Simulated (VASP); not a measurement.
CaSe:

```
CELL_PARAMETERS angstrom
5.00560 0.00000 0.00000
-2.50280 4.33497 0.00000
0.00000 0.00000 5.87573
ATOMIC_POSITIONS crystal
Ca 0.33333 0.66667 0.93750
Ca 0.66667 0.33333 0.43750
Se 0.33333 0.66667 0.43750
Se 0.66667 0.33333 0.93750
```

Base run:

```yaml
Program: VASP 6.6.1
Functional: r2SCAN
Potentials_or_basis: VASP PAW PBE potentials, release 64 (Ca_sv, Se)
Cutoff: 520 eV
k_mesh: 6 × 6 × 4
Occupations: gaussian, width 0.01 eV
Spin: no spin polarisation
```

Its results: band gap on the k mesh 2.89 eV (least direct gap 3.04 eV); pressure 0.2 GPa.

**Question.** The run is repeated on the same cell with these changes: functional from r2SCAN to PBE; k mesh from 6 × 6 × 4 to 6 × 6 × 2. What comes out?

**Answer.** Band gap on the k mesh 2.43 eV (least direct gap 2.57 eV); pressure 0.7 GPa.

Several settings changed at once.

Caveats: some runs use coarse meshes; the structure was generated, so it needn't be the stable form of CaSe; the PAW data sets were made with another functional, which shifts forces and pressure a little (at least some runs).

A k mesh can miss the band edges.

Wall-clock times with 4 atoms in the input: PBE single point, 29 s; r2SCAN single point, 2.3 min. They ran on one MPI rank of Intel Xeon 6975P-C (Granite Rapids). Launch command: `mpirun -np 1 vasp_std > vasp.out`. This isn't a like-for-like benchmark. The hosts were shared, so the times are rough.
